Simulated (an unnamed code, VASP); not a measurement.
## Ta3WN2: VASP beside the unnamed code

INCAR

```
SYSTEM = Ta3WN2
PREC     = Accurate       ! precision mode
ENCUT    = 600            ! plane-wave cutoff, eV
EDIFF    = 1E-6           ! SCF threshold, eV
ISMEAR   = 0              ! smearing method
SIGMA    = 0.1            ! smearing width, eV
LREAL    = .FALSE.        ! projectors in reciprocal space
LASPH    = .TRUE.         ! aspherical terms in the spheres
NELM     = 60             ! most SCF steps
ALGO     = Normal         ! electronic algorithm
ISIF     = 3              ! what is computed and relaxed
LWAVE    = .FALSE.        ! write WAVECAR
LCHARG   = .FALSE.        ! write CHGCAR
GGA      = PE             ! functional
IBRION   = 2              ! ionic algorithm
NSW      = 100            ! ionic steps
EDIFFG   = -0.01          ! ionic threshold
```

File KPOINTS:

```
regular mesh
0
G
  6 6 6
  0 0 0
```

The input POSCAR:

```
Ta3WN2
1.0
    3.4086351532      1.9679764232      3.3794349719
   -3.4086351532      1.9679764232      3.3794349719
    0.0000000000     -3.9359528465      3.3794349719
Ta W N
3 1 2
Direct
    0.5000000000      0.0000000000      0.0000000000
    0.0000000000      0.0000000000      0.5000000000
    0.0000000000      0.5000000000      0.0000000000
    0.0000000000      0.0000000000      0.0000000000
    0.2203931140      0.2203931140      0.2203931140
    0.7796068860      0.7796068860      0.7796068860
```

Input for the unnamed code:

```yaml
crystal:
  lattice:
    - [3.4086351532, 1.9679764232, 3.3794349719]
    - [-3.4086351532, 1.9679764232, 3.3794349719]
    - [0.0, -3.9359528465, 3.3794349719]
  atoms:
    - { symbol: Ta, position: [0.5, 0.0, 0.0] }
    - { symbol: Ta, position: [0.0, 0.0, 0.5] }
    - { symbol: Ta, position: [0.0, 0.5, 0.0] }
    - { symbol: W, position: [0.0, 0.0, 0.0] }
    - { symbol: "N", position: [0.220393114, 0.220393114, 0.220393114] }
    - { symbol: "N", position: [0.779606886, 0.779606886, 0.779606886] }
basis:
  ecutwfc: 420
kpoints:
  mp_grid: { grid: [6, 6, 6] }
hamiltonian:
  xc: pbe
scf:
  occupations: { method: gaussian, width: 0.1 }
output:
  forces: true
  stress: true
  eigenvalues: true
  write_density: true
  write_potential: true
  elf: true
  volumetric_format: npy
relax:
  adjacent_minimum: "off"
  f_tol: 0.01
  max_steps: 80
  cell: { stress_tol: 0.05 }
```

Change from the starting cell: species swapped into the Hf2Al3Au type (R-3m, No. 166).

Alike in both runs: task relaxation of cell and atoms; functional PBE; k mesh 6 × 6 × 6; occupations gaussian, width 0.1 eV; no spin polarisation.

|  | VASP | unnamed code |
| --- | --- | --- |
| version | VASP 6.6.1 | unnamed code |
| potentials or method | VASP PAW PBE potentials, release 64 (Ta_pv, W_sv, N) | scalar-relativistic, plane waves, PAW |
| plane-wave cutoff (eV) | 600 | 420 |
| valence electrons in the cell | 57 | 63 |

|  | VASP | unnamed code | unnamed code less VASP |
| --- | --- | --- | --- |
| gap on the k mesh at the Fermi level, each at its own relaxed structure (eV) | none | none | - |
| relaxed volume (Å³/atom) | 22.73 | 22.68 | -0.046 |
| relaxed length of the cell vector where the two differ most in proportion (Å) | 5.192 | 5.188 | -0.0039 |

A gap of «none» marks a metal or a gap that the smearing closes. VASP's potentials hold 57 valence electrons a cell and the unnamed code's 63, so a difference there can come from the potentials and not from the codes.

Neither program's run includes spin-orbit coupling.

Cost of the runs:

|  | VASP | unnamed code |
| --- | --- | --- |
| wall time | not given | 59 s |
| run on | 1 core | 1 thread |
| processor | Intel Xeon 6975P-C (Granite Rapids) | Intel Xeon at 2.5 GHz (Skylake/Cascade Lake) |
| launch command | `mpirun -np 1 vasp_std > vasp.out` | `dft run input.yaml --threads 1 --pin off --max-ram 2560MiB --backend cpu --events-out ev --progress --plain --runs-dir out` |

Each run was timed once on a host shared with other jobs, which can slow it. The unnamed code's time covers its whole relaxation, of 4 steps. The unnamed code was a development build.
